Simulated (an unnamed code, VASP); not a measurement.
**Li2O in VASP and in the unnamed code**

File INCAR:

```
SYSTEM = Li2O
PREC = Accurate
ENCUT = 750
EDIFF = 1E-6
ISMEAR = 0
SIGMA = 0.05
LREAL = .False.
LASPH = .True.
NELM = 120
ALGO = Normal
ISIF = 2
LWAVE = .False.
LCHARG = .True.
GGA = CA
LELF = .True.
LVHAR = .True.
NBANDS = 13
GGA_COMPAT = .False.
```

The input KPOINTS:

```
Automatic mesh
0
Gamma
  10 10 10
  0 0 0
```

File POSCAR:

```
Li2O
1.0
    0.0000000000      2.2653921737      2.2653921737
    2.2653921737      0.0000000000      2.2653921737
    2.2653921737      2.2653921737      0.0000000000
Li O
2 1
Direct
    0.2760376771      0.2239623229      0.2239623229
    0.7760376771      0.7239623229      0.7239623229
   -0.0225890967      0.0225890967      0.0225890967
```

Input for the unnamed code:

```yaml
crystal:
  lattice:
    - [0.0, 2.2653921737, 2.2653921737]
    - [2.2653921737, 0.0, 2.2653921737]
    - [2.2653921737, 2.2653921737, 0.0]
  atoms:
    - { symbol: Li, position: [0.2760376771, 0.2239623229, 0.2239623229] }
    - { symbol: Li, position: [0.7760376771, 0.7239623229, 0.7239623229] }
    - { symbol: O, position: [-0.0225890967, 0.0225890967, 0.0225890967] }
basis:
  ecutwfc: 520.0
kpoints:
  mp_grid: { grid: [10, 10, 10] }
hamiltonian:
  xc: lda
  pseudopotentials: { kind: paw }
scf:
  occupations: { method: gaussian, width: 0.05 }
output:
  forces: true
  stress: true
  eigenvalues: true
```

Change from the starting cell: mode 4 frozen in at -0.117 Å, equal normal strain along x, y and z +0.0083.

Alike in both runs: task single point; functional LDA; k mesh 10 × 10 × 10; occupations gaussian, width 0.05 eV; no spin polarisation.

|  | VASP | unnamed code |
| --- | --- | --- |
| version | VASP 6.6.1 | unnamed code |
| potentials or method | VASP PAW LDA potentials, release 64 (Li_sv, O), cutoff 750 eV | scalar-relativistic, plane waves, PAW |
| valence electrons in the cell | 12 | 12 |

The unnamed code gave:

```
gap on the k mesh at the Fermi level (eV)                     : 4.77
least direct gap on the mesh (eV)                             : 5.54
pressure (GPa)                                                : 0.7
traceless stress, the component that is largest in VASP (GPa) : -1.68
rms of the force components (eV/Å)                            : 0.504
```

Which values does VASP return?

gap on the k mesh at the Fermi level (eV): 4.76; least direct gap on the mesh (eV): 5.55; pressure (GPa): 0.4; traceless stress, the component that is largest in VASP (GPa): -1.72; rms of the force components (eV/Å): 0.509.

LDA's correlation is that of Perdew and Zunger in VASP and of Perdew and Wang (1992) in the unnamed code. Atom by atom the forces differ by 0.005 eV/Å (rms over components).

Time and hardware:

- unnamed code: 4.5 s of wall time on 1 thread of an Arm Neoverse N1, started by `dft run input.yaml --threads 1 --pin off --max-ram 2048MiB --backend cpu --events-out ev --progress --plain --runs-dir out`.

Each time is that of a single run on a shared host, so it is rough. A run may also have computed things that aren't shown. The unnamed code was a development build.
